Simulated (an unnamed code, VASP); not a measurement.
## ZnO in VASP and in the unnamed code

INCAR

```
SYSTEM = ZnO
ALGO = Normal
EDIFF = 1E-6
ENCUT = 1340
GGA = PS
GGA_COMPAT = .False.
ISIF = 2
ISMEAR = -1
IVDW = 12
LASPH = .True.
LCHARG = .False.
LREAL = .False.
LWAVE = .False.
NBANDS = 26
NELM = 120
PREC = Accurate
SIGMA = 0.05
```

Contents of KPOINTS:

```
k-points
0
Gamma
  9 9 5
  0 0 0
```

Contents of POSCAR:

```
ZnO
1.0
    3.1829769797      0.0000000000      0.0000000000
   -1.5914884899      2.7565389241      0.0000000000
    0.0000000000      0.0000000000      5.0994402224
Zn O
2 2
Direct
    0.6666666667      0.3333333333      0.0000000000
    0.3333333333      0.6666666667      0.5000000000
    0.3333333333      0.6666666667      0.8790100000
    0.6666666667      0.3333333333      0.3790100000
```

Contents of input.yaml:

```yaml
crystal:
  lattice:
    - [3.1829769797, 0.0, 0.0]
    - [-1.5914884899, 2.7565389241, 0.0]
    - [0.0, 0.0, 5.0994402224]
  atoms:
    - { symbol: Zn, position: [0.6666666667, 0.3333333333, 0.0] }
    - { symbol: Zn, position: [0.3333333333, 0.6666666667, 0.5] }
    - { symbol: O, position: [0.3333333333, 0.6666666667, 0.87901] }
    - { symbol: O, position: [0.6666666667, 0.3333333333, 0.37901] }
hamiltonian:
  xc: pbesol
  pseudopotentials: { kind: paw }
  dispersion: d3bj
kpoints:
  mp_grid: { grid: [9, 9, 5] }
scf:
  occupations: { method: fermi_dirac, width: 0.05 }
output:
  forces: true
  stress: true
  eigenvalues: true
  write_density: true
  write_potential: true
  elf: true
  volumetric_format: npy
```

Alike in both runs: task single point; functional PBEsol; dispersion D3(BJ); k mesh 9 × 9 × 5; occupations fermi-dirac, width 0.05 eV; no spin polarisation.

|  | VASP | unnamed code |
| --- | --- | --- |
| version | VASP 6.6.1 | unnamed code |
| potentials or method | VASP PAW PBE potentials, release 64 (Zn, O_h) | unnamed-code PAW |
| plane-wave cutoff (eV) | 1340 | 420 |
| valence electrons in the cell | 36 | 36 |

```tsv
	VASP	unnamed code	unnamed code less VASP
gap on the k mesh at the Fermi level (eV)	0.78	0.79	+0.009
least direct gap on the mesh (eV)	0.78	0.79	+0.009
pressure (GPa)	6.7	5.5	-1.14
traceless stress, the component that is largest in VASP (GPa)	1.37	1.33	-0.046
rms of the force components (eV/Å)	0.051	0.049	-0.0019
```

VASP's potentials were made for PBE, not for PBEsol. Atom by atom the forces differ by 0.002 eV/Å (rms over components).

Noted on the unnamed code's run: odd divisions of the mesh miss points on the zone boundary, where band edges often lie, so the gap on the mesh can be too wide.

Cost of the runs:

- unnamed code: 6.7 s of wall time on 2 threads of an Intel Xeon at 2.5 GHz (Skylake/Cascade Lake), started by `dft run input.yaml --threads 2 --pin off --max-ram 5120MiB --backend cpu --events-out ev --progress --plain --runs-dir out`.

Each time is that of a single run on a shared host, so it is rough. A time includes anything else that the run computed. The unnamed code was a development build. These times show the scale of the cost.
